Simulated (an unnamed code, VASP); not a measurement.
**One calculation of Zr9Ti8N8O15, two programs**

```
O Zr Ti N
1.0
     0.00000    6.20254    0.00000
    -5.37156   -3.10127    0.00000
     0.00000    0.00000   25.14033
O Zr Ti N
15 9 8 8
Direct
  0.66206 0.33361 0.24643
  0.33306 0.66178 0.24643
  0.00489 0.00461 0.24643
  0.33362 0.99493 0.30683
  0.99464 0.33304 0.30683
  0.67174 0.67203 0.30683
  0.66667 0.00000 0.36297
  0.33333 0.33333 0.35994
  0.00000 0.66667 0.36281
  0.33292 0.66307 0.41955
  0.00360 0.00318 0.41955
  0.66348 0.33375 0.41955
  0.69171 0.69186 0.48379
  0.33348 0.97496 0.48379
  0.97481 0.33318 0.48379
  0.33333 0.33333 0.27565
  0.00000 0.66667 0.27847
  0.66667 0.00000 0.27857
  0.33333 0.00368 0.39130
  0.00368 0.33333 0.39130
  0.66299 0.66299 0.39130
  0.33292 0.62569 0.50636
  0.04098 0.04056 0.50636
  0.62610 0.33375 0.50636
  0.33333 0.33333 0.61323
  0.33268 0.83890 0.61545
  0.83956 0.33399 0.61545
  0.82776 0.82711 0.61545
  0.66612 0.49830 0.71339
  0.66667 0.00000 0.71389
  0.16836 0.50115 0.71339
  0.16552 0.00055 0.71339
  0.49508 0.66695 0.65082
  0.50520 0.17159 0.65082
  0.00000 0.66667 0.65098
  0.99972 0.16146 0.65082
  0.83308 0.83246 0.74062
  0.83420 0.33395 0.74062
  0.33272 0.83359 0.74062
  0.33333 0.33333 0.74060
```

Alike in both runs: functional PBEsol; k mesh 4 × 4 × 1; occupations methfessel-paxton of order 1, width 0.1 eV; no spin polarisation.

The unnamed code relaxed the structure, and its values are those at the end. VASP's run is a single point on that final structure, the one shown.

```csv
,VASP,unnamed code
version,VASP 6.6.1,unnamed code
potentials or method,"VASP PAW PBE potentials, release 64 (O, Zr_sv, Ti_sv, N)","scalar-relativistic, plane waves, PAW"
plane-wave cutoff (eV),520,420
valence electrons in the cell,334,334
```

```tsv
	VASP	unnamed code	unnamed code less VASP
gap on the k mesh at the Fermi level (eV)	none	none	-
rms of the force components (eV/Å)	0.016	0.004	-0.0115
```

VASP's potentials were made for PBE, not for PBEsol, and the unnamed code warns of the same on its side. A gap of «none» marks a metal or a gap that the smearing closes. The unnamed code's warnings: structure snapped to symmetry, vacuum below fermi, vacuum density over bound.

How long it took:

- unnamed code: 17 s of wall time on 1 NVIDIA H100 GPU, with 4 threads of an AMD EPYC 7R13 (Zen 3).

Each time is that of a single run on a shared host, so it is rough. The unnamed code's time covers its whole relaxation, of 10 steps. The unnamed code was a development build.
